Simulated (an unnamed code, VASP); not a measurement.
**Two plane-wave programs on Ta5N**

```xyz
6
Lattice="-1.6241 1.6241 9.0934 1.6241 -1.6241 9.0934 1.6241 1.6241 -9.0934" Properties=species:S:1:pos:R:3 pbc="T T T"
Ta    0.0000    0.0000   11.1517
Ta    0.0000    0.0000    7.0350
Ta    0.0000    0.0000    0.0000
Ta    0.0000    0.0000    3.7094
Ta    0.0000    0.0000   14.4773
N     0.0000    0.0000    9.0934
```

Alike in both runs: functional PBE; k mesh 7 × 7 × 7; occupations gaussian, width 0.2 eV; no spin polarisation.

The unnamed code relaxed the structure, and its values are those at the end. VASP's run is a single point on that final structure, the one shown.

|  | VASP | unnamed code |
| --- | --- | --- |
| version | VASP 6.6.1 | unnamed code |
| potentials or method | VASP PAW PBE potentials, release 64 (Ta_pv, N) | scalar-relativistic, plane waves, PAW |
| plane-wave cutoff (eV) | 520 | 420 |
| valence electrons in the cell | 60 | 70 |

```csv
,VASP,unnamed code,unnamed code less VASP
gap on the k mesh at the Fermi level (eV),none,none,-
pressure (GPa),0.4,0.1,-0.22
rms of the force components (eV/Å),0.014,0.004,-0.0104
```

A gap of «none» marks a metal or a gap that the smearing closes. VASP's potentials hold 60 valence electrons a cell and the unnamed code's 70, so a difference there can come from the potentials and not from the codes.

The k mesh is coarse, so the values compare programs but aren't converged. Neither program's run includes spin-orbit coupling.

Run times:

|  | unnamed code | VASP |
| --- | --- | --- |
| wall time | 35 s | not given |
| run on | 1 thread | 1 core |
| processor | Intel Xeon Platinum 8488C (Sapphire Rapids) | Intel Xeon 6975P-C (Granite Rapids) |
| launch command | `dft run input.yaml --threads 1 --pin off --max-ram 2560MiB --backend cpu --events-out ev --progress --plain --runs-dir out` | `mpirun -np 1 vasp_std > vasp.out` |

Each time is that of a single run on a host shared with other jobs, which can slow it. The unnamed code's time covers its whole relaxation, of 6 steps. The unnamed code was a development build.
